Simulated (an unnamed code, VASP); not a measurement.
**MoSeS: VASP beside the unnamed code**

INCAR

```
  ALGO = Normal
  DIPOL = 0.5 0.5 0.292
  EDIFF = 1E-6
  ENCUT = 400
  GGA = CA
  GGA_COMPAT = False
  IDIPOL = 3
  ISIF = 2
  ISMEAR = 0
  LASPH = True
  LCHARG = False
  LDIPOL = True
  LREAL = False
  LWAVE = False
  NBANDS = 20
  NELM = 120
  NELMDL = -8
  PREC = Accurate
  SIGMA = 0.01
```

The input KPOINTS:

```
k-points
0
Gamma
  12 12 1
```

The input POSCAR:

```
MoSeS
1.0
    3.2501245952      0.0000000000      0.0000000000
   -1.6250622976      2.8146904649      0.0000000000
    0.0000000000      0.0000000000     30.7751202832
Mo S Se
1 1 1
Direct
    0.3333333333      0.6666666667      0.2942617360
    0.6666666667      0.3333333333      0.3436289155
    0.6666666667      0.3333333333      0.2394414190
```

Input for the unnamed code:

```yaml
crystal:
  lattice:
    - [3.2501245952, 0.0, 0.0]
    - [-1.6250622976, 2.8146904649, 0.0]
    - [0.0, 0.0, 30.7751202832]
  atoms:
    - { symbol: Mo, position: [0.3333333333, 0.6666666667, 0.294261736] }
    - { symbol: S, position: [0.6666666667, 0.3333333333, 0.3436289155] }
    - { symbol: Se, position: [0.6666666667, 0.3333333333, 0.239441419] }
  periodic: [true, true, false]
kpoints:
  mp_grid: { grid: [12, 12, 1] }
hamiltonian:
  xc: lda
scf:
  occupations: { method: fixed }
output:
  optics:
    e_range: [0, 6]
    de: 0.2
    sigma: 0.05
    scissors: 0.6
    scheme: gaussian
    bands: { spectra_wanted_up_to: 6 }
    kdotp_interpolation: "off"
```

Alike in both runs: task single point; functional LDA; k mesh 12 × 12 × 1; no spin polarisation.

```csv
,VASP,unnamed code
version,VASP 6.6.1,unnamed code
potentials or method,"VASP PAW LDA potentials, release 64 (Mo_sv, S, Se)","plane waves, PAW"
plane-wave cutoff (eV),400,420
occupations,"gaussian, width 0.01 eV",fixed
valence electrons in the cell,26,36
```

VASP gave:

* gap on the k mesh at the Fermi level (eV): 1.50

Q: What did the unnamed code give for the same quantities?

A: gap on the k mesh at the Fermi level (eV): 1.49.

LDA's correlation is that of Perdew and Zunger in VASP and of Perdew and Wang (1992) in the unnamed code. VASP's potentials hold 26 valence electrons a cell and the unnamed code's 36, so a difference there can come from the potentials and not from the codes.

Time and hardware:

|  | VASP | unnamed code |
| --- | --- | --- |
| wall time | not given | 22 s |
| run on | 1 core | 2 threads |
| processor | Intel Xeon (Emerald Rapids) | AMD EPYC 7R13 (Zen 3) |
| launch command | `mpirun -np 1 vasp_std > vasp.out` | `dft run input.yaml --threads 2 --pin off --max-ram 20275MiB --backend cpu --events-out ev --progress --plain --runs-dir out` |

Each run was timed once on a shared host, so it is rough. A run may also have computed things that aren't shown. The unnamed code was a development build.
